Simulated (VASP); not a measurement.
Crystal: LaMnIn.

```
CELL_PARAMETERS angstrom
4.59334 0.00000 0.00000
-2.29667 3.97795 0.00000
0.00000 0.00000 4.09656
ATOMIC_POSITIONS crystal
La 0.00000 0.00000 0.00000
In 0.33333 0.66667 0.50000
Mn 0.66667 0.33333 0.50000
```

Base run:

```yaml
Program: VASP 6.6.1
Functional: PBE
Potentials_or_basis: VASP PAW PBE potentials, release 64 (La, In_d, Mn_sv)
Cutoff: 680 eV
k_mesh: 6 × 6 × 6
Occupations: fermi-dirac, width 0.05 eV
Spin: collinear spin, ferromagnetic start
Starting_moments: "[0.0, 0.0, 6.0] μB"
Fixed_moment: 6 μB
```

Its results: pressure 8.4 GPa; site moments La +0.41; In +0.14; Mn +3.84 μB.

Task: The run is repeated on the same cell with these changes: fixed moment from 6 μB to 4 μB; moments at the start from [0.0, 0.0, 6.0] to [0.0, 0.0, 4.0]. What comes out?

Result: Pressure 5.6 GPa; site moments La -0.01; In -0.03; Mn +3.49 μB.

Caveats: the total moment is fixed, so each spin has its own Fermi level and the state may be an excited one; the stress differs along the axes, from 5 to 10 GPa (at least some runs); the stress differs along the axes, from 2 to 7 GPa (at least some runs).

Cost: of two timed runs behind this (PBE single point; inputs of 3 atoms), the shorter took 2.7 min of wall time and the longer 5.8 min, on one MPI rank of Intel Xeon Platinum 8259CL (Skylake/Cascade Lake) or Intel Xeon Platinum 8488C (Sapphire Rapids). Launch command: `mpirun -np 1 vasp_std > vasp.out`. The hosts were shared, so the times are rough.
